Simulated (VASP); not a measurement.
# Hf2Si5O4 (an interface model) in VASP: a series of runs, part 2 of 2

VASP 6.6.1.

### Step 3. Single point, PBE

This run uses another cell than the first one, of 16.69 Å³/atom.

The input, INCAR:

```
SYSTEM = Hf2Si5O4
PREC = Accurate ; ENCUT = 520
EDIFF = 1E-7 ; ISMEAR = 0
SIGMA = 0.05 ; LREAL = Auto
LASPH = .True. ; NELM = 100
ALGO = Normal ; ISIF = 2
LWAVE = .False. ; LCHARG = .False.
GGA = PE ; NBANDS = 156
LUSENCCL = .False.
```

The input, KPOINTS:

```
regular mesh
0
Gamma
  5 5 1
  0 0 0
```

The input, POSCAR:

```
Hf2Si5O4
1.0
    5.4700937548      0.0000000000      0.0000000000
    0.0000000000      5.4700937548      0.0000000000
    0.0000000000      0.0000000000     24.5361175095
Si O Hf
20 16 8
Direct
    0.2500000000      0.2500000000      0.0203781222
   -0.2500000000      0.7500000000      0.0203781222
   -0.5000000000      0.5000000000      0.0761132416
    0.0000000000      0.0000000000      0.0761132416
   -0.2500000000      0.2500000000      0.1318483609
   -0.7500000000      0.7500000000      0.1318483609
   -1.0000000000      0.5000000000      0.1875834803
   -0.5000000000      0.0000000000      0.1875834803
   -0.7500000000      0.2500000000      0.2433185997
   -1.2500000000      0.7500000000      0.2433185997
   -1.5000000000      0.5000000000      0.2990537191
   -1.0000000000      0.0000000000      0.2990537191
   -1.2500000000      0.2500000000      0.3547888385
   -1.7500000000      0.7500000000      0.3547888385
   -2.0000000000      0.5000000000      0.4105239579
   -1.5000000000      0.0000000000      0.4105239579
   -1.7500000000      0.2500000000      0.4662590773
   -2.2500000000      0.7500000000      0.4662590773
   -2.5000000000      0.5000000000      0.5219941967
   -2.0000000000      0.0000000000      0.5219941967
   -2.0000000000      0.0000000000      0.5965781238
   -2.1661529747      0.5000000000      0.5965781238
   -1.5968568048      0.5544653733      0.6744902286
   -1.5692961699      0.0544653733      0.6744902286
   -2.0968568048      0.1098118331      0.6939554351
   -2.0692961699     -0.3901881669      0.6939554351
   -1.5000000000     -0.3357227936      0.7718675400
   -1.6661529747      0.1642772064      0.7718675400
   -2.0000000000     -0.1572861593      0.7986265874
   -2.1661529747      0.3427138407      0.7986265874
   -1.5968568048      0.3971792140      0.8765386923
   -1.5692961699     -0.1028207860      0.8765386923
   -2.0968568048     -0.0474743262      0.8960038988
   -2.0692961699     -0.5474743262      0.8960038988
   -1.5000000000     -0.4930089529      0.9739160036
   -1.6661529747      0.0069910471      0.9739160036
   -1.8867557761      0.3319505331      0.6390154304
   -2.2793971986     -0.1680494669      0.6390154304
   -1.3867557761      0.3323266733      0.7294302333
   -1.7793971986     -0.1676733267      0.7294302333
   -1.8867557761      0.1746643738      0.8410638941
   -2.2793971986     -0.3253356262      0.8410638941
   -1.3867557761      0.1750405140      0.9314786970
   -1.7793971986     -0.3249594860      0.9314786970
```

Potentials or basis: VASP PAW PBE potentials, release 64 (Si, O, Hf_pv).

Launch:

```sh
cat potpaw_PBE.64/Si/POTCAR potpaw_PBE.64/O/POTCAR potpaw_PBE.64/Hf_pv/POTCAR > POTCAR
mpirun -np 1 vasp_std > vasp.out
```

OUTCAR:

```text
SYSTEM = Hf2Si5O4
   PREC = Accurate
   ENCUT = 520
   EDIFF = 1E-7
   ISMEAR = 0
   LREAL = Auto
   LASPH = .True.
   NELM = 100
   ISIF = 2
   GGA = PE

 ion  position               nearest neighbor table
   1  0.250  0.250  0.020-  36 1.81  35 2.27   3 2.37   4 2.37  43 2.98  44 3.19
   2  0.750  0.750  0.020-  35 2.22   4 2.37   3 2.37  43 3.27  44 3.40
   3  0.500  0.500  0.076-   5 2.37   6 2.37   1 2.37   2 2.37  35 2.51
   4  0.000  0.000  0.076-   5 2.37   6 2.37   1 2.37   2 2.37
   5  0.750  0.250  0.132-   3 2.37   4 2.37   7 2.37   8 2.37
   6  0.250  0.750  0.132-   3 2.37   4 2.37   7 2.37   8 2.37
[... 2178 lines left out ...]
  in kB      -72.6454927    -83.0421811    -15.0336514     11.1384490      0.8585890      3.6366296
  external PRESSURE =     -56.9071084 kB  Pullay stress =       0.0000000 kB

 VOLUME and BASIS-vectors are now :
 -----------------------------------------------------------------------------
  energy-cutoff  :      520.00
  volume of cell :      734.17
      direct lattice vectors                 reciprocal lattice vectors
     5.470093755  0.000000000  0.000000000     0.182812223  0.000000000  0.000000000
     0.000000000  5.470093755  0.000000000     0.000000000  0.182812223  0.000000000
     0.000000000  0.000000000 24.536117509     0.000000000  0.000000000  0.040756244

 POSITION                                       TOTAL-FORCE (eV/Angst)
 -----------------------------------------------------------------------------------
      1.36752      1.36752      0.50000        -1.633085      0.166308      0.889923
      4.10257      4.10257      0.50000         1.411804      0.252448     -0.101002
      2.73505      2.73505      1.86752         0.359882     -0.121862      0.641088
      0.00000      0.00000      1.86752        -0.243690     -0.152256      0.300372
      4.10257      1.36752      3.23505         0.172558      0.069290      0.155790
      1.36752      4.10257      3.23505         0.001456      0.067298      0.155846
[... 36 lines left out ...]
      3.35450      0.95749     22.85487         0.857446     -0.450515     -0.641361
      1.20672      3.69253     22.85487        -0.610837     -0.690682      0.583755
 -----------------------------------------------------------------------------------
    total drift:                                0.000473     -0.010972     -0.014095

  FREE ENERGIE OF THE ION-ELECTRON SYSTEM (eV)
  ---------------------------------------------------
  free  energy   TOTEN  =      -339.3279702939 eV

  energy  without entropy=     -339.3239448846  energy(sigma->0) =     -339.32595759
```

Run time: 3.4 min. Hardware: 1 × NVIDIA H100 80GB with 1 thread of Intel Xeon 8481C, shared host; peak memory 2 GiB.

Results:

```
Free energy            : -339.3280 eV
Pressure               : -5.7 GPa
Largest force          : 2.377 eV/Å
Band gap on the k mesh : 0.06 eV (least direct gap 0.15 eV)
```

Forces on the atoms (eV/Å):
```
Si  -1.633  0.166  0.890
Si   1.412  0.252 -0.101
Si   0.360 -0.122  0.641
Si  -0.244 -0.152  0.300
Si   0.173  0.069  0.156
Si   0.001  0.067  0.156
Si  -0.094  0.014 -0.001
Si   0.082 -0.123 -0.010
Si   0.023  0.055 -0.008
Si   0.041  0.001  0.019
Si  -0.015 -0.025 -0.045
Si  -0.031 -0.024  0.023
Si  -0.081  0.163 -0.054
Si   0.137 -0.138 -0.023
Si  -0.044 -0.062 -0.039
Si  -0.096 -0.059  0.016
Si   0.222  0.385  0.443
Si  -0.122 -0.383  0.655
Si  -0.491 -0.102  0.909
Si  -0.086 -0.175  0.029
O   -0.041  0.492 -1.335
O    1.445  0.510  1.615
O   -0.129  0.050 -0.087
O    0.092 -0.209 -0.520
O    0.204 -0.173 -0.332
O   -0.032  0.323  0.213
O   -0.020 -0.041 -0.062
O    0.062 -0.050 -0.156
O    0.040  0.006 -0.061
O   -0.040  0.023 -0.094
O   -0.122 -0.182 -0.181
O    0.112  0.243  0.160
O    0.093  0.482 -0.296
O   -0.007  0.028 -0.079
O   -0.408 -0.932 -2.086
O   -0.046  1.252  0.044
Hf  -1.667  1.450 -0.875
Hf   0.750 -2.060 -0.248
Hf  -0.033  0.182  0.091
Hf  -0.008 -0.055  0.254
Hf  -0.120  0.008  0.032
Hf   0.114 -0.015  0.108
Hf   0.857 -0.451 -0.641
Hf  -0.611 -0.691  0.584
```

Stress tensor (GPa, compression positive):
```
-7.26  1.11  0.36
 1.11 -8.30  0.09
 0.36  0.09 -1.50
```

Levels at points of the mesh, in eV from the valence-band top:
| k point | band 124 | band 125 | band 126 | band 127 | band 128 | band 129 | band 130 | band 131 | band 132 | band 133 |
| --- | --- | --- | --- | --- | --- | --- | --- | --- | --- | --- |
| (0.00, 0.00, 0.00) | -0.90 | -0.83 | -0.62 | -0.56 | -0.23 | 0.12 | 0.26 | 0.38 | 0.52 | 0.67 |

Caveat: spin-orbit coupling is left out, which moves the levels of the heavy elements.
